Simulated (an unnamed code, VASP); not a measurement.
**Si3O in VASP and in the unnamed code**

The input INCAR:

```
SYSTEM = Si3O
  ALGO = Normal
  EDIFF = 1E-6
  ENCUT = 600
  GGA = PE
  GGA_COMPAT = .False.
  ISIF = 2
  ISMEAR = 0
  ISPIN = 2
  LASPH = .True.
  LCHARG = .False.
  LORBIT = 11
  LREAL = .False.
  LWAVE = .False.
  MAGMOM = 0 0 0 0 0 0 1 1
  NBANDS = 32
  NELM = 200
  PREC = Accurate
  SIGMA = 0.1
```

File KPOINTS:

```
k-points
0
Gamma
  6 6 6
  0 0 0
```

Contents of POSCAR:

```
Si3O
1.0
    2.0832007597      1.2027365194      3.8466776650
   -2.0832007597      1.2027365194      3.8466776650
    0.0000000000     -2.4054730388      3.8466776650
Si O
6 2
Direct
    0.0900000000      0.4100000000      0.7500000000
    0.7500000000      0.0900000000      0.4100000000
    0.4100000000      0.7500000000      0.0900000000
    0.9100000000      0.5900000000      0.2500000000
    0.2500000000      0.9100000000      0.5900000000
    0.5900000000      0.2500000000      0.9100000000
    0.5000000000      0.5000000000      0.5000000000
    0.0000000000      0.0000000000      0.0000000000
```

Input for the unnamed code:

```yaml
crystal:
  lattice:
    - [2.0832007597, 1.2027365194, 3.846677665]
    - [-2.0832007597, 1.2027365194, 3.846677665]
    - [0.0, -2.4054730388, 3.846677665]
  atoms:
    - { symbol: Si, position: [0.09, 0.41, 0.75] }
    - { symbol: Si, position: [0.75, 0.09, 0.41] }
    - { symbol: Si, position: [0.41, 0.75, 0.09] }
    - { symbol: Si, position: [0.91, 0.59, 0.25] }
    - { symbol: Si, position: [0.25, 0.91, 0.59] }
    - { symbol: Si, position: [0.59, 0.25, 0.91] }
    - { symbol: O, position: [0.5, 0.5, 0.5], spin: 1.0 }
    - { symbol: O, position: [0.0, 0.0, 0.0], spin: 1.0 }
basis:
  ecutwfc: 420
kpoints:
  mp_grid: { grid: [6, 6, 6] }
hamiltonian:
  xc: pbe
scf:
  occupations: { method: gaussian, width: 0.1 }
  lower_state_search: "off"
output:
  forces: true
  stress: true
  eigenvalues: true
  populations: true
magnetization:
  spin_polarized: true
```

Alike in both runs: task single point; functional PBE; k mesh 6 × 6 × 6; occupations gaussian, width 0.1 eV; collinear spin.

|  | VASP | unnamed code |
| --- | --- | --- |
| version | VASP 6.6.1 | unnamed code |
| potentials or method | VASP PAW PBE potentials, release 64 (Si, O), cutoff 600 eV | scalar-relativistic, plane waves, PAW |
| valence electrons in the cell | 36 | 36 |

The unnamed code gave:

* gap on the k mesh at the Fermi level (eV): none
* rms of the force components (eV/Å): 3.211
* net moment per atom (μB): 0.00

**Question.** What did VASP give for the same quantities?

**Answer.** gap on the k mesh at the Fermi level (eV): none; rms of the force components (eV/Å): 3.233; net moment per atom (μB): 0.00.

Atom by atom the forces differ by 0.023 eV/Å (rms over components). A gap of «none» marks a metal or a gap that the smearing closes. The unnamed code's warnings: seeded moment not kept.

Cost of the runs:

- unnamed code: 7.4 s of wall time on 2 threads of an Arm Neoverse V1, started by `dft run input.yaml --threads 2 --pin off --max-ram 7168MiB --backend cpu --events-out ev --progress --plain --runs-dir out`.

Each run was timed once on a shared host, so it is rough. A time includes anything else that the run computed. The unnamed code was a development build. These times show the scale of the cost.
